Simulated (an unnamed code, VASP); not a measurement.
## Au in VASP and in the unnamed code

```
Au
1.0
     2.86261    0.00000    0.00000
     0.00000    2.86261    0.00000
     0.00000    0.00000   24.09670
Au
5
Direct
  0.00000 0.00000 0.33200
  0.50000 0.50000 0.41600
  0.00000 0.00000 0.50000
  0.50000 0.50000 0.58400
  0.00000 0.00000 0.66800
```

Alike in both runs: task single point; functional LDA; k mesh 11 × 11 × 1; occupations fermi-dirac, width 0.05 eV; no spin polarisation.

```csv
,VASP,unnamed code
version,VASP 6.6.1,unnamed code
potentials or method,"VASP PAW LDA potentials, release 64 (Au)","PAW with the unnamed code's default frozen-core files, scalar-relativistic"
plane-wave cutoff (eV),520,420
valence electrons in the cell,55,95
```

The unnamed code gave:

| Quantity | Value |
| --- | --- |
| rms of the force components (eV/Å) | 0.078 |

Problem. Which values does VASP return?

Solution. rms of the force components (eV/Å): 0.071.

LDA's correlation is that of Perdew and Zunger in VASP and of Perdew and Wang (1992) in the unnamed code. Atom by atom the forces differ by 0.010 eV/Å (rms over components). VASP's potentials hold 55 valence electrons a cell and the unnamed code's 95, so a difference there can come from the potentials and not from the codes.

Neither program's run includes spin-orbit coupling.

How long it took:

|  | VASP | unnamed code |
| --- | --- | --- |
| wall time | not given | 8.2 s |
| run on | 1 core | 2 threads |
| processor | Intel Xeon 8259CL | Intel Xeon 6975P-C (Granite Rapids) |
| launch command | `mpirun -np 1 vasp_std > vasp.out` | `dft run input.yaml --threads 2 --pin off --max-ram 4096MiB --backend cpu --events-out ev --progress --plain --runs-dir out` |

Each run was timed once on a host shared with other jobs, which can slow it. A time includes anything else that the run computed. The unnamed code was a development build.
